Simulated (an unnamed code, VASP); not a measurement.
**PdCl4: VASP beside the unnamed code**

INCAR

```
SYSTEM = PdCl4
  PREC = Accurate
  ENCUT = 520
  EDIFF = 1E-6
  ISMEAR = 0
  SIGMA = 0.1
  LREAL = .False.
  LASPH = .True.
  NELM = 150
  ALGO = Normal
  ISIF = 2
  LWAVE = .False.
  LCHARG = .False.
  ISPIN = 2
  MAGMOM = 1 0 0 0 0
  LORBIT = 11
  LMAXMIX = 4
  GGA = PE
  NBANDS = 31
```

KPOINTS

```
Automatic mesh
0
Gamma
  4 4 6
  0 0 0
```

Contents of POSCAR:

```
PdCl4
1.0
    4.1370703551     -4.3625746325      0.0000000000
    4.1370703551      4.3625746325      0.0000000000
    0.0000000000      0.0000000000      3.5776314604
Pd Cl
1 4
Direct
    0.0000000000      0.0000000000      0.0000000000
    0.8187542765      0.1812457235      0.5000000000
    0.1812457235      0.8187542765      0.5000000000
    0.2808986261      0.2808986261      0.0000000000
    0.7191013739      0.7191013739      0.0000000000
```

Input for the unnamed code:

```yaml
crystal:
  lattice:
    - [4.1370703551, -4.3625746325, 0.0]
    - [4.1370703551, 4.3625746325, 0.0]
    - [0.0, 0.0, 3.5776314604]
  atoms:
    - { symbol: Pd, position: [0.0, 0.0, 0.0], spin: 1.0 }
    - { symbol: Cl, position: [0.8187542765, 0.1812457235, 0.5] }
    - { symbol: Cl, position: [0.1812457235, 0.8187542765, 0.5] }
    - { symbol: Cl, position: [0.2808986261, 0.2808986261, 0.0] }
    - { symbol: Cl, position: [0.7191013739, 0.7191013739, 0.0] }
basis:
  ecutwfc: 420
kpoints:
  mp_grid: { grid: [4, 4, 6] }
hamiltonian:
  xc: pbe
scf:
  occupations: { method: gaussian, width: 0.1 }
  lower_state_search: "off"
output:
  forces: true
  stress: true
  eigenvalues: true
  populations: true
magnetization:
  spin_polarized: true
```

Change from the starting cell: species swapped into the OsCl4 type (Cmmm, No. 65).

Alike in both runs: task single point; functional PBE; k mesh 4 × 4 × 6; occupations gaussian, width 0.1 eV; collinear spin.

|  | VASP | unnamed code |
| --- | --- | --- |
| version | VASP 6.6.1 | unnamed code |
| potentials or method | VASP PAW PBE potentials, release 64 (Pd, Cl) | scalar-relativistic, plane waves, PAW |
| plane-wave cutoff (eV) | 520 | 420 |
| valence electrons in the cell | 38 | 46 |

|  | VASP | unnamed code | unnamed code less VASP |
| --- | --- | --- | --- |
| gap on the k mesh at the Fermi level (eV) | none | none | - |
| pressure (GPa) | -0.3 | -0.1 | +0.22 |
| traceless stress, the component that is largest in VASP (GPa) | -0.32 | -0.31 | +0.009 |
| rms of the force components (eV/Å) | 0.017 | 0.020 | +0.0032 |
| net moment per atom (μB) | 0.00 | 0.01 | +0.008 |

Atom by atom the forces differ by 0.015 eV/Å (rms over components). A gap of «none» marks a metal or a gap that the smearing closes. With one functional, cell and mesh, what is left measures potentials, basis and numerics. VASP's potentials hold 38 valence electrons a cell and the unnamed code's 46, so a difference there can come from the potentials and not from the codes. The unnamed code's warnings: seeded moment not kept.

How long it took:

- unnamed code: 33 s of wall time on 1 thread of an Arm Neoverse V2, started by `dft run input.yaml --threads 1 --pin off --max-ram 2560MiB --backend cpu --events-out ev --progress --plain --runs-dir out`.

Each time is that of a single run on a shared host, so it is rough. A run may also have computed things that aren't shown. The unnamed code was a development build.
